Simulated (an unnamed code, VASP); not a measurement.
Li2O in VASP and in the unnamed code

```
Li O
1.0
     0.00000    2.24674    2.24674
     2.24674    0.00000    2.24674
     2.24674    2.24674    0.00000
Li O
2 1
Cartesian
  1.1234 1.0298 1.0532
  3.3701 3.2765 3.2999
  0.0000 0.0812 0.0609
```

Change from the starting cell: mode 5 frozen in at -0.094 Å and mode 6 at -0.070 Å (largest displacements).

Alike in both runs: task single point; functional LDA; k mesh 10 × 10 × 10; occupations gaussian, width 0.05 eV; no spin polarisation.

|  | VASP | unnamed code |
| --- | --- | --- |
| version | VASP 6.6.1 | unnamed code |
| potentials or method | VASP PAW LDA potentials, release 64 (Li_sv, O) | scalar-relativistic, plane waves, PAW |
| plane-wave cutoff (eV) | 750 | 520 |
| valence electrons in the cell | 12 | 12 |

The unnamed code gave:

- gap on the k mesh at the Fermi level (eV): 4.84
- least direct gap on the mesh (eV): 5.77
- pressure (GPa): 3.2
- traceless stress, the component that is largest in VASP (GPa): 3.00
- rms of the force components (eV/Å): 0.632

**Question.** Estimate VASP's values.

**Answer.** gap on the k mesh at the Fermi level (eV): 4.83; least direct gap on the mesh (eV): 5.77; pressure (GPa): 2.9; traceless stress, the component that is largest in VASP (GPa): 3.04; rms of the force components (eV/Å): 0.639.

LDA's correlation is that of Perdew and Zunger in VASP and of Perdew and Wang (1992) in the unnamed code. Atom by atom the forces differ by 0.008 eV/Å (rms over components).

Cost of the runs:

- unnamed code: 12 s of wall time on 1 thread of an Arm Neoverse N1, started by `dft run input.yaml --threads 1 --pin off --max-ram 2048MiB --backend cpu --events-out ev --progress --plain --runs-dir out`.

Each time is that of a single run on a host shared with other jobs, which can slow it. A time includes anything else that the run computed. The unnamed code was a development build. These times show the scale of the cost.
